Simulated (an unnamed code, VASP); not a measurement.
**One calculation of BeH2, two programs**

```xyz
3
Lattice="0.0000 1.9789 1.9789 1.9789 0.0000 1.9789 1.9789 1.9789 0.0000" Properties=species:S:1:pos:R:3 pbc="T T T"
Be    0.0000    0.0000    0.0000
H     0.9895    0.9895    0.9895
H     2.9684    2.9684    2.9684
```

Change from the starting cell: species swapped into the Rb2S type (Fm-3m, No. 225).

Alike in both runs: functional PBE; k mesh 20 × 20 × 20; occupations gaussian, width 0.1 eV; no spin polarisation.

The unnamed code relaxed the structure, and its values are those at the end. VASP's run is a single point on that final structure, the one shown.

```csv
,VASP,unnamed code
version,VASP 6.6.1,unnamed code
potentials or method,"VASP PAW PBE potentials, release 64 (Be, H)","scalar-relativistic, plane waves, PAW"
plane-wave cutoff (eV),600,420
valence electrons in the cell,4,4
```

```tsv
	VASP	unnamed code	unnamed code less VASP
gap on the k mesh at the Fermi level (eV)	none	none	-
pressure (GPa)	0.0	0.0	-0.01
```

A gap of «none» marks a metal or a gap that the smearing closes.

Cost of the runs:

|  | unnamed code | VASP |
| --- | --- | --- |
| wall time | 19 s | not given |
| run on | 1 thread | 1 core |
| processor | Intel Xeon at 2.5 GHz (Skylake/Cascade Lake) | Intel Xeon 8259CL |
| launch command | `dft run input.yaml --threads 1 --pin off --max-ram 2560MiB --backend cpu --events-out ev --progress --plain --runs-dir out` | `mpirun -np 1 vasp_std > vasp.out` |

Each time is that of a single run on a host shared with other jobs, which can slow it. The unnamed code's time covers its whole relaxation, of 4 steps. The unnamed code was a development build. These times show the scale of the cost.
